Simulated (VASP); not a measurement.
Wanted: the native input for a VASP 6.6.1 run.

```yaml
Task: single point
Functional: r2SCANh
Potentials_or_basis: VASP PAW PBE potentials, release 64 (Ru_sv)
Cutoff: 460 eV
k_mesh: 6 × 6 × 3
Occupations: fermi-dirac, width 0.05 eV
Spin: no spin polarisation
Dipole_correction: no
Grid_for_exact_exchange_PRECFOCK: Normal
Further_INCAR_settings: ALGO = Normal; EDIFF = 1e-06; NBANDS = 23
Share_of_exact_exchange: 0.1
```

Crystal: Ru.

```
Ru
1.0
     2.72372    0.00000    0.00000
    -1.36186    2.35881    0.00000
     0.00000    0.00000    4.31026
Ru
2
Direct
  0.66667 0.33333 0.75000
  0.33333 0.66667 0.25000
```

One way to write it, as run:

POSCAR

```
Ru
1.0
    2.7237197275      0.0000000000      0.0000000000
   -1.3618598638      2.3588104769      0.0000000000
    0.0000000000      0.0000000000      4.3102577801
Ru
2
Direct
    0.6666666667      0.3333333333      0.7500000000
    0.3333333333      0.6666666667      0.2500000000
```

INCAR.step1

```
PREC = Accurate
ENCUT = 460
EDIFF = 1E-5
ISMEAR = -1
SIGMA = 0.05
LREAL = False
LASPH = True
NELM = 120
ALGO = Normal
ISIF = 2
LWAVE = True
LCHARG = False
GGA = PE
NBANDS = 23
GGA_COMPAT = False
```

INCAR.step2

```
PREC = Accurate
ENCUT = 460
EDIFF = 1E-6
ISMEAR = -1
SIGMA = 0.05
LREAL = False
LASPH = True
NELM = 120
ALGO = Normal
ISIF = 2
LWAVE = False
LCHARG = False
METAGGA = R2SCAN
LHFCALC = True
AEXX = 0.1
LMIXTAU = True
PRECFOCK = Normal
ISTART = 1
NBANDS = 23
GGA_COMPAT = False
```

KPOINTS

```
Automatic mesh
0
Gamma
  6 6 3
```

Potentials or basis: VASP PAW PBE potentials, release 64 (Ru_sv).

Command:

```bash
$ cat potpaw_PBE.64/Ru_sv/POTCAR > POTCAR
$ cp INCAR.step1 INCAR
$ mpirun -np 1 vasp_std > vasp.out
$ cp INCAR.step2 INCAR
$ mpirun -np 1 vasp_std > vasp.out
```

Results of the run:

```json
{
 "Pressure": "-13.2 GPa",
 "Band gap on the k mesh": "zero (bands 16 and 17 overlap by 3.64 eV)"
}
```

Caveat: the k points lie up to 0.49 Å⁻¹ apart, too coarse for converged energies and pressures of a metal; the PAW data sets were made with another functional, which shifts forces and pressure a little.

Run time: 23 min on 1 thread of AMD EPYC 7R43 64-Core Processor (Zen 3) (shared host), peak memory 0.12 GiB.
